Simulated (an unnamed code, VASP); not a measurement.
**One calculation of ZnH3CNO3, two programs**

POSCAR

```
ZnH3CNO3
1.0
    9.4447420000      0.0000000000      0.0000000000
    0.0000000000      8.3112790000      0.0000000000
    0.0000000000      0.0000000000      5.2391130000
Zn H C N O
4 12 4 4 12
Direct
    0.6189030000      0.3168590000      0.2543920000
    0.3810970000      0.6831410000      0.7543920000
    0.8810970000      0.8168590000      0.7543920000
    0.1189030000      0.1831410000      0.2543920000
    0.8499640000      0.6033860000      0.1247990000
    0.1500360000      0.3966140000      0.6247990000
    0.6500360000      0.1033860000      0.6247990000
    0.3499640000      0.8966140000      0.1247990000
    0.0078690000      0.5817730000      0.9932520000
    0.9921310000      0.4182270000      0.4932520000
    0.4921310000      0.0817730000      0.4932520000
    0.5078690000      0.9182270000      0.9932520000
    0.9741750000      0.7349250000      0.1890340000
    0.0258250000      0.2650750000      0.6890340000
    0.5258250000      0.2349250000      0.6890340000
    0.4741750000      0.7650750000      0.1890340000
    0.8496250000      0.1251850000      0.9857650000
    0.1503750000      0.8748150000      0.4857650000
    0.6503750000      0.6251850000      0.4857650000
    0.3496250000      0.3748150000      0.9857650000
    0.9330180000      0.6662630000      0.0432100000
    0.0669820000      0.3337370000      0.5432100000
    0.5669820000      0.1662630000      0.5432100000
    0.4330180000      0.8337370000      0.0432100000
    0.4877280000      0.3927840000      0.9902560000
    0.5122720000      0.6072160000      0.4902560000
    0.0122720000      0.8927840000      0.4902560000
    0.9877280000      0.1072160000      0.9902560000
    0.7937020000      0.2554800000      0.0696390000
    0.2062980000      0.7445200000      0.5696390000
    0.7062980000      0.7554800000      0.5696390000
    0.2937020000      0.2445200000      0.0696390000
    0.7258610000      0.5115850000      0.3832530000
    0.2741390000      0.4884150000      0.8832530000
    0.7741390000      0.0115850000      0.8832530000
    0.2258610000      0.9884150000      0.3832530000
```

The input INCAR.step1:

```
PREC = Accurate ; ENCUT = 520
ISMEAR = -1 ; SIGMA = 0.02
LREAL = Auto ; LASPH = T
NELM = 100 ; NBANDS = 108
GGA = PE ; ALGO = Normal
EDIFF = 1E-4 ; LWAVE = T
LCHARG = F
```

INCAR.step2

```
PREC = Accurate ; ENCUT = 520
EDIFF = 1E-8 ; ISMEAR = -1
SIGMA = 0.02 ; LREAL = Auto
LASPH = T ; NELM = 100
ALGO = Normal ; ISIF = 2
LWAVE = F ; LCHARG = F
METAGGA = R2SCAN ; LMIXTAU = T
LEFG = T ; NBANDS = 108
ISTART = 1
```

KPOINTS

```
Automatic mesh
0
Gamma
  3 3 5
```

Input for the unnamed code:

```yaml
crystal:
  lattice:
    - [9.444742, 0.0, 0.0]
    - [0.0, 8.311279, 0.0]
    - [0.0, 0.0, 5.239113]
  atoms:
    - { symbol: Zn, position: [0.618903, 0.316859, 0.254392] }
    - { symbol: Zn, position: [0.381097, 0.683141, 0.754392] }
    - { symbol: Zn, position: [0.881097, 0.816859, 0.754392] }
    - { symbol: Zn, position: [0.118903, 0.183141, 0.254392] }
    - { symbol: H, position: [0.849964, 0.603386, 0.124799] }
    - { symbol: H, position: [0.150036, 0.396614, 0.624799] }
    - { symbol: H, position: [0.650036, 0.103386, 0.624799] }
    - { symbol: H, position: [0.349964, 0.896614, 0.124799] }
    - { symbol: H, position: [0.007869, 0.581773, 0.993252] }
    - { symbol: H, position: [0.992131, 0.418227, 0.493252] }
    - { symbol: H, position: [0.492131, 0.081773, 0.493252] }
    - { symbol: H, position: [0.507869, 0.918227, 0.993252] }
    - { symbol: H, position: [0.974175, 0.734925, 0.189034] }
    - { symbol: H, position: [0.025825, 0.265075, 0.689034] }
    - { symbol: H, position: [0.525825, 0.234925, 0.689034] }
    - { symbol: H, position: [0.474175, 0.765075, 0.189034] }
    - { symbol: C, position: [0.849625, 0.125185, 0.985765] }
    - { symbol: C, position: [0.150375, 0.874815, 0.485765] }
    - { symbol: C, position: [0.650375, 0.625185, 0.485765] }
    - { symbol: C, position: [0.349625, 0.374815, 0.985765] }
    - { symbol: "N", position: [0.933018, 0.666263, 0.04321] }
    - { symbol: "N", position: [0.066982, 0.333737, 0.54321] }
    - { symbol: "N", position: [0.566982, 0.166263, 0.54321] }
    - { symbol: "N", position: [0.433018, 0.833737, 0.04321] }
    - { symbol: O, position: [0.487728, 0.392784, 0.990256] }
    - { symbol: O, position: [0.512272, 0.607216, 0.490256] }
    - { symbol: O, position: [0.012272, 0.892784, 0.490256] }
    - { symbol: O, position: [0.987728, 0.107216, 0.990256] }
    - { symbol: O, position: [0.793702, 0.25548, 0.069639] }
    - { symbol: O, position: [0.206298, 0.74452, 0.569639] }
    - { symbol: O, position: [0.706298, 0.75548, 0.569639] }
    - { symbol: O, position: [0.293702, 0.24452, 0.069639] }
    - { symbol: O, position: [0.725861, 0.511585, 0.383253] }
    - { symbol: O, position: [0.274139, 0.488415, 0.883253] }
    - { symbol: O, position: [0.774139, 0.011585, 0.883253] }
    - { symbol: O, position: [0.225861, 0.988415, 0.383253] }
kpoints:
  mp_grid: { grid: [3, 3, 5] }
scf:
  occupations: { method: fermi_dirac, width: 0.02 }
hamiltonian:
  xc: r2scan
  pseudopotentials: { kind: paw }
output:
  forces: true
  stress: true
  populations: true
  efg:
    quadrupole_moments_barn: { Zn: 0.122, H: 0.00285783, "N": 0.02044, O: -0.02558 }
    contact_densities: true
```

Alike in both runs: task electric field gradients; functional r2SCAN; k mesh 3 × 3 × 5; occupations fermi-dirac, width 0.02 eV; no spin polarisation.

|  | VASP | unnamed code |
| --- | --- | --- |
| version | VASP 6.6.1 | unnamed code |
| potentials or method | VASP PAW PBE potentials, release 64 (Zn, H, C, N, O) | plane-wave PAW, scalar-relativistic |
| plane-wave cutoff (eV) | 520 | 500 |
| valence electrons in the cell | 168 | 168 |

VASP gave:

* gap on the k mesh at the Fermi level (eV): 4.01
* pressure (GPa): -3.7
* traceless stress, the component that is largest in VASP (GPa): 1.07
* rms of the force components (eV/Å): 0.201
* size of Vzz on the site where it differs most (V/Å²): 38.0

Q: Estimate the unnamed code's values.

A: gap on the k mesh at the Fermi level (eV): 4.00; pressure (GPa): -4.4; traceless stress, the component that is largest in VASP (GPa): 1.59; rms of the force components (eV/Å): 0.290; size of Vzz on the site where it differs most (V/Å²): 28.5.

VASP's potentials were made for PBE, not for r2SCAN. Atom by atom the forces differ by 0.106 eV/Å (rms over components).

Time and hardware:

- unnamed code: 171 s of wall time on 1 thread of an Intel Xeon Platinum 8259CL (Skylake/Cascade Lake), started by `dft run input.yaml --threads 1 --pin off --max-ram 2560MiB --backend cpu --events-out ev --progress --plain --runs-dir out`.

Each run was timed once on a shared host, so it is rough. A time includes anything else that the run computed. The unnamed code was a development build. These times show the scale of the cost.
